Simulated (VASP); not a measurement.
# Ca3H2 (Pm-3m) in VASP: further runs

Ca3H2 is run at these levels: PBE; tasks: relaxation of cell and atoms, single point.

All numbers are computed with VASP 6.6.1; they aren't measurements. Logs are shortened: lines on timing, memory, paths and dates and some standing lists are left out, and cuts for length are marked.

### Step 1. The cell of the first run

Symmetry: Pm-3m, No. 221, cubic system. Conventional cell: a = 4.658 Å, b = 4.658 Å, c = 4.658 Å, α = 90.00°, β = 90.00°, γ = 90.00°. Ca (site symmetry 4/mmm) has 2 H at 2.33 Å within 3.1 Å. H (site symmetry m-3m) has 12 Ca at 3.29 Å and 8 H at 4.03 Å within 4.3 Å. H (site symmetry m-3m) has 6 Ca at 2.33 Å within 3.1 Å.

The cell was generated, and may not be a known phase.

### Step 2. Relaxation of cell and atoms, PBE

The input, INCAR:

```
SYSTEM = Ca3H2
PREC = Accurate
ENCUT = 500
EDIFF = 1E-7
ISMEAR = 0
SIGMA = 0.1
LREAL = .FALSE.
LASPH = .TRUE.
NELM = 120
ALGO = Normal
ISIF = 3
LWAVE = .FALSE.
LCHARG = .FALSE.
GGA = PE
IBRION = 2
NSW = 90
EDIFFG = -0.04
GGA_COMPAT = .FALSE.
NELMIN = 4
```

The input, KPOINTS:

```
regular mesh
0
G
  4 4 4
  0 0 0
```

The input, POSCAR:

```
Ca3H2
1.0
    4.6579054200      0.0000000000      0.0000000000
    0.0000000000      4.6579054200      0.0000000000
    0.0000000000      0.0000000000      4.6579054200
Ca H
3 2
Direct
    0.5000000000      0.0000000000      0.0000000000
    0.0000000000      0.5000000000      0.0000000000
    0.0000000000      0.0000000000      0.5000000000
    0.5000000000      0.5000000000      0.5000000000
    0.0000000000      0.0000000000      0.0000000000
```

Potentials or basis: VASP PAW PBE potentials, release 64 (Ca_sv, H).

Run with:

```
> cat potpaw_PBE.64/Ca_sv/POTCAR potpaw_PBE.64/H/POTCAR > POTCAR
> mpirun -np 1 vasp_std > vasp.out
```

OUTCAR:

```text
SYSTEM = Ca3H2
   PREC = Accurate
   ENCUT = 500
   EDIFF = 1E-7
   ISMEAR = 0
   LREAL = .FALSE.
   LASPH = .TRUE.
   NELM = 120
   ISIF = 3
   GGA = PE
   IBRION = 2
   NSW = 90
   EDIFFG = -0.04
   NELMIN = 4

 ion  position               nearest neighbor table
   1  0.500  0.000  0.000-
   2  0.000  0.500  0.000-
   3  0.000  0.000  0.500-
   4  0.500  0.500  0.500-
   5  0.000  0.000  0.000-

  LATTYP: Found a simple cubic cell.
 ALAT       =     4.6579054200

  Lattice vectors:

 A1 = (   4.6579054200,   0.0000000000,   0.0000000000)
 A2 = (   0.0000000000,   4.6579054200,   0.0000000000)
 A3 = (   0.0000000000,   0.0000000000,   4.6579054200)

Analysis of symmetry for initial positions (statically):
=====================================================================
 Subroutine PRICEL returns:
 Original cell was already a primitive cell.

 Routine SETGRP: Setting up the symmetry group for a
 simple cubic supercell.

 Subroutine GETGRP returns: Found 48 space group operations
 (whereof 48 operations were pure point group operations)
 out of a pool of 48 trial point group operations.

The static configuration has the point symmetry O_h .

Analysis of symmetry for dynamics (positions and initial velocities):
=====================================================================
 Subroutine PRICEL returns:
 Original cell was already a primitive cell.

 Routine SETGRP: Setting up the symmetry group for a
 simple cubic supercell.

 Subroutine GETGRP returns: Found 48 space group operations
 (whereof 48 operations were pure point group operations)
 out of a pool of 48 trial point group operations.

The dynamic configuration has the point symmetry O_h .

 Subroutine INISYM returns: Found 48 space group operations
 (whereof 48 operations are pure point group operations),
 and found     1 'primitive' translations

----------------------------------------------------------------------------------------

                                     Primitive cell

  volume of cell :     101.0583

  direct lattice vectors                    reciprocal lattice vectors
     4.657905420  0.000000000  0.000000000     0.214688773  0.000000000  0.000000000
     0.000000000  4.657905420  0.000000000     0.000000000  0.214688773  0.000000000
     0.000000000  0.000000000  4.657905420     0.000000000  0.000000000  0.214688773

  length of vectors
[... 62 lines left out ...]
   NGXF,Y,Z  is equivalent  to a cutoff of  25.70, 25.70, 25.70 a.u.
 SYSTEM =  Ca3H2
   PREC   = accura    normal or accurate (medium, high low for compatibility)
   ISTART =      0    job   : 0-new  1-cont  2-samecut
   ICHARG =      2    charge: 1-file 2-atom 10-const
   ISPIN  =      1    spin polarized calculation?
   LNONCOLLINEAR =      F non collinear calculations
   LSORBIT =      F    spin-orbit coupling
   LASPH  =      T    aspherical Exc in radial PAW
   ENCUT  =  500.0 eV  36.75 Ry    6.06 a.u.   8.49  8.49  8.49*2*pi/ulx,y,z
   NELM   =    120;   NELMIN=  4; NELMDL= -5     # of ELM steps
   EDIFF  = 0.1E-06   stopping-criterion for ELM
   LREAL  =      F    real-space projection
   EDIFFG = -.4E-01   stopping-criterion for IOM
   NSW    =     90    number of steps for IOM
   IBRION =      2    ionic relax: 0-MD 1-quasi-New 2-CG
   NFREE  =      1    steps in history (QN), initial steepest desc. (CG)
   ISIF   =      3    stress and relaxation
   ISYM   =      2    0-nonsym 1-usesym 2-fastsym
   POTIM  = 0.5000    time-step for ionic-motion
   TEBEG  =    0.0;   TEEND  =   0.0 temperature during run
   PSTRESS=    0.0 pullay stress
   NELECT =      32.0000    total number of electrons
   NUPDOWN=      -1.0000    fix difference up-down
   EMIN   =  10.00;   EMAX   =-10.00  energy-range for DOS
   EFERMI =   0.00;   METHOD = LEGACY
   ISMEAR =     0;   SIGMA  =   0.10  broadening in eV -4-tet -1-fermi 0-gaus
   EFERMI_NEDOS =   21; number of points for ismear=-14 and -15
   IALGO  =     38    algorithm
   IMIX   =      4    mixing-type and parameters
     AMIX     =   0.40;   BMIX     =  1.00
     AMIX_MAG =   1.60;   BMIX_MAG =  1.00
  volume/ion in A,a.u.               =      20.21       136.40
  Fermi-wavevector in a.u.,A,eV,Ry     =   1.115837  2.108627 16.940513  1.245093
  Thomas-Fermi vector in A             =   2.252446
   LORBIT       =      0    0 simple, 1 ext, 2 COOP (PROOUT), +10 PAW based schemes
   GGA     = PE    functional components
   LHFCALC =     F    Hartree Fock is set to
   AEXX    =    0.0000 exact exchange contribution
   IVDW    =     0    specifies the selected vdW correction
   LEPSILON=     F    determine dielectric tensor
   LRPA    =     F    only Hartree local field effects (RPA)
 conjugate gradient relaxation of ions
 non-spin polarized calculation
 Gauss-broadening in eV      SIGMA  =   0.10
  energy-cutoff  :      500.00
  volume of cell :      101.06
 maximum number of plane-waves:      2562
 NGX is ok and might be reduce to    36

--------------------------------------- Ionic step        1  -------------------------------------------

 number of electron      32.0000016 magnetization

 Free energy of the ion-electron system (eV)
  ---------------------------------------------------
  ext. energy  EPLUGINS =         0.00000000
  ---------------------------------------------------
  free energy    TOTEN  =       -10.70385110 eV

  energy without entropy =      -10.68874804  energy(sigma->0) =      -10.69629957

------------------------ aborting loop because EDIFF is reached ----------------------------------------

  FORCE on cell =-STRESS in cart. coord.  units (eV):
  Direction    XX          YY          ZZ          XY          YZ          ZX
  --------------------------------------------------------------------------------------
  -------------------------------------------------------------------------------------
  Total        4.0558205      4.0558205      4.0558205      0.0000000     -0.0000000      0.0000000
  in kB       64.3009383     64.3009383     64.3009383      0.0000000     -0.0000000      0.0000000
  external PRESSURE =      64.3009383 kB  Pullay stress =       0.0000000 kB
[... 104 lines left out ...]
--------------------------------------- Ionic step        4  -------------------------------------------

 number of electron      31.9999996 magnetization

 Free energy of the ion-electron system (eV)
  ---------------------------------------------------
  ext. energy  EPLUGINS =         0.00000000
  ---------------------------------------------------
  free energy    TOTEN  =       -11.12418854 eV

  energy without entropy =      -11.10991466  energy(sigma->0) =      -11.11705160

 E-fermi :   2.0605     XC(G=0):  -8.0165

 val. band max:        2.0310725282   @ k =   0.2500   0.2500   0.0000
 cond. band min:       2.1816122106   @ k =   0.5000   0.2500   0.2500
 fundamental gap:      0.1505396824
 Fermi energy:         2.0605370460

 k-point     1 :       0.0000    0.0000    0.0000
  band No.  band energies     occupation
      1     -39.8648      2.00000
      2     -39.8139      2.00000
      3     -39.8139      2.00000
      4     -20.9841      2.00000
      5     -20.9841      2.00000
      6     -20.9841      2.00000
[... 251 lines left out ...]
  FREE ENERGIE OF THE ION-ELECTRON SYSTEM (eV)
  ---------------------------------------------------
  free  energy   TOTEN  =       -11.1241885375 eV

  energy  without entropy=      -11.1099146611  energy(sigma->0) =      -11.11705160

 reached required accuracy - stopping structural energy minimisation
```

OSZICAR:

```text
N       E                     dE             d eps       ncg     rms          rms(c)
DAV:   1     0.281942224084E+03    0.28194E+03   -0.15603E+04   400   0.145E+03
DAV:   2     0.784575946197E+01   -0.27410E+03   -0.27088E+03   408   0.421E+02
DAV:   3    -0.983634890531E+01   -0.17682E+02   -0.16951E+02   792   0.757E+01
[... 49 lines left out ...]
DAV:   8    -0.111241855693E+02    0.46894E-05   -0.21937E-05   620   0.160E-02    0.388E-03
DAV:   9    -0.111241893003E+02   -0.37310E-05   -0.19039E-06   632   0.859E-03    0.244E-03
DAV:  10    -0.111241883003E+02    0.10001E-05   -0.21656E-07   312   0.418E-03    0.893E-04
DAV:  11    -0.111241886264E+02   -0.32611E-06   -0.30319E-08   212   0.142E-03    0.259E-04
DAV:  12    -0.111241885375E+02    0.88840E-07   -0.19156E-08   204   0.126E-03
   4 F= -.11124189E+02 E0= -.11117052E+02  d E =-.420337E+00
```

CONTCAR:

```text
Ca3H2
   1.00000000000000
     5.0043758579900217    0.0000000000000000    0.0000000000000000
     0.0000000000000000    5.0043758579900217    0.0000000000000000
    -0.0000000000000000   -0.0000000000000000    5.0043758579900217
  Ca              H
     3     2
Direct
     0.5000000000000000    0.0000000000000000    0.0000000000000000
     0.0000000000000000    0.5000000000000000    0.0000000000000000
     0.0000000000000000    0.0000000000000000    0.5000000000000000
     0.5000000000000000    0.5000000000000000    0.5000000000000000
     0.0000000000000000    0.0000000000000000    0.0000000000000000

  0.00000000E+00  0.00000000E+00  0.00000000E+00
  0.00000000E+00  0.00000000E+00  0.00000000E+00
  0.00000000E+00  0.00000000E+00  0.00000000E+00
  0.00000000E+00  0.00000000E+00  0.00000000E+00
  0.00000000E+00  0.00000000E+00  0.00000000E+00
```

It took 81 s on 1 thread of Intel Xeon 8481C, shared host; peak memory 0.21 GiB.

Results:

```yaml
Free_energy: -11.1242 eV
Relaxed_volume: 25.07 Å³/atom
Relaxed_cell: a = 5.004 Å, b = 5.004 Å, c = 5.004 Å, α = 90.00°, β = 90.00°, γ = 90.00°
Space_group_after_relaxing_to_0.1_Å: Pm-3m (No. 221)
Energy_gained_by_relaxing: 84.1 meV/atom
Ionic_steps: 4
Pressure_after_relaxing: 0.0 GPa
Band_gap_on_the_k_mesh: zero (bands 16 and 17 overlap by 1.70 eV)
```

The path:
| step | energy change (eV) | largest force (eV/Å) | pressure (GPa) | volume (Å³) |
| --- | --- | --- | --- | --- |
| 1 | 0.0000 | 0.0000 | 6.43 | 101.06 |
| 2 | -0.3326 | 0.0000 | 2.50 | 113.39 |
| 3 | -0.4185 | 0.0000 | 0.32 | 123.60 |
| 4 | -0.4203 | 0.0000 | 0.03 | 125.33 |

Final structure:
```
CELL_PARAMETERS angstrom
5.00438 0.00000 0.00000
0.00000 5.00438 0.00000
0.00000 0.00000 5.00438
ATOMIC_POSITIONS crystal
Ca 0.50000 0.00000 0.00000
Ca 0.00000 0.50000 0.00000
Ca 0.00000 0.00000 0.50000
H 0.50000 0.50000 0.50000
H 0.00000 0.00000 0.00000
```

Caveat: the volume moved by over 15 % at a fixed basis, so the end points are rough.

### Step 3. Single point, PBE

This run uses another cell than the first one, of 25.08 Å³/atom.

The input, INCAR:

```
SYSTEM = Ca3H2
PREC = Accurate ; ENCUT = 500
EDIFF = 1E-6 ; ISMEAR = 0
SIGMA = 0.1 ; LREAL = .False.
LASPH = .True. ; NELM = 120
ALGO = Normal ; ISIF = 2
LWAVE = .False. ; LCHARG = .False.
GGA = PE ; NBANDS = 24
GGA_COMPAT = .False.
```

The input, KPOINTS:

```
regular mesh
0
Gamma
  8 8 8
  0 0 0
```

Edit POSCAR of step 2 so:

```diff
@@ -2,5 +2,5 @@
 1.0
-    4.6579054200      0.0000000000      0.0000000000
-    0.0000000000      4.6579054200      0.0000000000
-    0.0000000000      0.0000000000      4.6579054200
+    5.0050119186      0.0000000000      0.0000000000
+    0.0000000000      5.0050119186      0.0000000000
+    0.0000000000      0.0000000000      5.0050119186
 Ca H
```

Potentials or basis: VASP PAW PBE potentials, release 64 (Ca_sv, H).

Run with:

```
> cat potpaw_PBE.64/Ca_sv/POTCAR potpaw_PBE.64/H/POTCAR > POTCAR
> mpirun -np 1 vasp_std > vasp.out
```

Run time: 57 s. Hardware: 1 thread of Intel Xeon 8481C, shared host; peak memory 0.28 GiB.

Results (log left out):

* Free energy: -11.1425 eV
* Pressure: 0.0 GPa
* Band gap on the k mesh: zero (bands 16 and 17 overlap by 1.75 eV)

Levels at points of the mesh, in eV from the Fermi level:
| k point | band 12 | band 13 | band 14 | band 15 | band 16 | band 17 | band 18 | band 19 | band 20 | band 21 |
| --- | --- | --- | --- | --- | --- | --- | --- | --- | --- | --- |
| (0.00, 0.00, 0.00) | -22.98 | -6.34 | -3.79 | 0.09 | 0.09 | 0.57 | 0.57 | 0.57 | 1.12 | 1.77 |
| (0.50, 0.00, 0.00) | -23.01 | -5.72 | -3.60 | -1.13 | 0.69 | 0.84 | 0.84 | 0.87 | 1.09 | 1.12 |
| (0.50, 0.50, 0.00) | -22.98 | -5.16 | -3.04 | -1.37 | -1.37 | 0.58 | 1.17 | 1.18 | 1.18 | 1.67 |
| (0.50, 0.50, 0.50) | -22.98 | -4.60 | -2.96 | -0.98 | -0.98 | -0.98 | 0.66 | 0.66 | 0.66 | 2.08 |

The gap in the log of VASP goes by the Fermi energy; the results here count the filled bands.